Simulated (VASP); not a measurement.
Runs of VASP 6.6.1 on Lu. The structure is that of space group Pm-3m (No. 221), or close to it. The cells are those of the table. This isn't the form of Lu at room conditions, which is hcp.

| task | level | cell | cutoff (eV) | gap on the mesh (eV) | pressure (GPa) |
| --- | --- | --- | --- | --- | --- |
| single point | PBE | a = 3.203 Å, 1 atom | 520 | none | 0.1 |
| single point | PBEsol | a = 3.203 Å, 1 atom | 520 | none | (a) |
| relaxation of cell and atoms | PBE | relaxed from a = 3.220 Å, 1 atom | 600 | none | 0.0 |
| single point | LDA | a = 3.203 Å, 1 atom | 520 | none | -4.2 |

Alike in all rows: potentials or basis VASP PAW PBE potentials, release 64 (Lu); no spin polarisation; k mesh 13 × 13 × 13; smearing fermi-dirac 0.03 eV.

**Question.** Fill in the values left out.

**Answer.** (a) -2.0.

Caveats: spin-orbit coupling is left out, which moves the levels of the heavy elements; the PAW data sets were made with another functional, which shifts forces and pressure a little (at least some runs); the cell stands under tension (at least some runs).

A k mesh can miss the band edges, and the runs leave out spin-orbit coupling on Lu.

A gap of «none» marks levels without a gap at the run's occupations.

Wall times: LDA single point, 18 s; PBEsol single point, 19 s; PBE single point, 25 s; PBE cell relaxation, 1.7 min. They ran on one MPI rank of Intel Xeon Platinum 8375C (Ice Lake). Launch command: `mpirun -np 1 vasp_std > vasp.out`. This isn't a like-for-like benchmark. The hosts were shared with other jobs.
